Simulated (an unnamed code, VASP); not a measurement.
One calculation of CsCl, two programs

File POSCAR:

```
CsCl
1.0
    3.9580800000      0.0000000000      0.0000000000
    0.0000000000      3.9580800000      0.0000000000
    0.0000000000      0.0000000000      4.1230000000
Cs Cl
1 1
Direct
    0.0000000000      0.0000000000      0.0000000000
    0.5000000000      0.5000000000      0.5000000000
```

File INCAR.step1:

```
PREC = Accurate ; ENCUT = 550
ISMEAR = 0 ; SIGMA = 0.05
LREAL = False ; LASPH = True
NELM = 120 ; NBANDS = 15
GGA = PE ; ALGO = Normal
EDIFF = 1E-5 ; LWAVE = True
LCHARG = False ; GGA_COMPAT = False
```

Contents of INCAR.step2:

```
PREC = Accurate ; ENCUT = 550
EDIFF = 1E-6 ; ISMEAR = 0
SIGMA = 0.05 ; LREAL = False
LASPH = True ; NELM = 120
ALGO = Normal ; ISIF = 2
LWAVE = False ; LCHARG = True
METAGGA = R2SCAN ; LMIXTAU = True
LELF = True ; LVHAR = True
NBANDS = 15 ; ISTART = 1
GGA_COMPAT = False
```

Contents of KPOINTS:

```
Automatic mesh
0
Gamma
  6 6 6
```

Input for the unnamed code:

```yaml
crystal:
  lattice:
    - [3.95808, 0.0, 0.0]
    - [0.0, 3.95808, 0.0]
    - [0.0, 0.0, 4.123]
  atoms:
    - { symbol: Cs, position: [0.0, 0.0, 0.0] }
    - { symbol: Cl, position: [0.5, 0.5, 0.5] }
basis:
  ecutwfc: 500
kpoints:
  mp_grid: { grid: [6, 6, 6] }
hamiltonian:
  xc: r2scan
scf:
  occupations: { method: gaussian, width: 0.05 }
output:
  forces: true
  stress: true
  eigenvalues: true
```

Change from the starting cell: strain -0.040 along x and y, +0.000 along z, atoms carried along.

Alike in both runs: task single point; functional r2SCAN; k mesh 6 × 6 × 6; occupations gaussian, width 0.05 eV; no spin polarisation.

|  | VASP | unnamed code |
| --- | --- | --- |
| version | VASP 6.6.1 | unnamed code |
| potentials or method | VASP PAW PBE potentials, release 64 (Cs_sv, Cl) | scalar-relativistic, plane waves, PAW |
| plane-wave cutoff (eV) | 550 | 500 |
| valence electrons in the cell | 16 | 16 |

```csv
,VASP,unnamed code,unnamed code less VASP
gap on the k mesh at the Fermi level (eV),5.69,5.69,+0.005
least direct gap on the mesh (eV),5.69,5.69,+0.005
pressure (GPa),2.3,2.2,-0.07
"traceless stress, the component that is largest in VASP (GPa)",-0.82,-0.82,+0.005
```

VASP's potentials were made for PBE, not for r2SCAN. With one functional, cell and mesh, what is left measures potentials, basis and numerics.

Neither program's run includes spin-orbit coupling.

Time and hardware:

- unnamed code: 5.9 s of wall time on 1 thread of an Arm Neoverse V1, started by `dft run input.yaml --threads 1 --pin off --max-ram 2560MiB --backend cpu --events-out ev --progress --plain --runs-dir out`.

Each run was timed once on a host shared with other jobs, which can slow it. A time includes anything else that the run computed. The unnamed code was a development build. These times show the scale of the cost.
